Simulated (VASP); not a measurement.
Here is a VASP 6.6.1 calculation.

The input INCAR:

```
  PREC = Accurate
  ENCUT = 520
  EDIFF = 1E-6
  ISMEAR = 0
  SIGMA = 0.05
  LREAL = False
  LASPH = True
  NELM = 100
  ALGO = Normal
  ISIF = 2
  LWAVE = False
  LCHARG = False
  GGA = PS
  NBANDS = 20
```

File KPOINTS:

```
regular mesh
0
Gamma
  6 6 4
```

POSCAR

```
AcCuSi
1.0
    4.4028684110      0.0000000000      0.0000000000
   -2.2014342055      3.8129958934      0.0000000000
    0.0000000000      0.0000000000      4.7416999602
Ac Cu Si
1 1 1
Direct
    0.0000000000      0.0000000000      0.0000000000
    0.6666666667      0.3333333333      0.5000000000
    0.3333333333      0.6666666667      0.5000000000
```

Potentials or basis: VASP PAW PBE potentials, release 64 (Ac, Cu, Si).

Command:

```bash
$ cat potpaw_PBE.64/Ac/POTCAR potpaw_PBE.64/Cu/POTCAR potpaw_PBE.64/Si/POTCAR > POTCAR
$ mpirun -np 1 vasp_std > vasp.out
```

Task: What does it give for the band gap on the k mesh?

Result: Zero (bands 13 and 14 overlap by 1.01 eV).

Task: What does it give for the pressure?

Result: -9.5 GPa.

Stress tensor (GPa, compression positive):
```
-9.29  0.00  0.00
 0.00 -9.29  0.00
 0.00  0.00 -9.90
```

Caveat: the cell stands under tension; the PAW data sets were made with another functional, which shifts forces and pressure a little; spin-orbit coupling is left out, which moves the levels of the heavy elements.

Timing: the PBEsol single point behind this (3 atoms in its input) took 60 s of wall time on one MPI rank of Intel Xeon Platinum 8259CL (Skylake/Cascade Lake). The host was shared with other jobs.
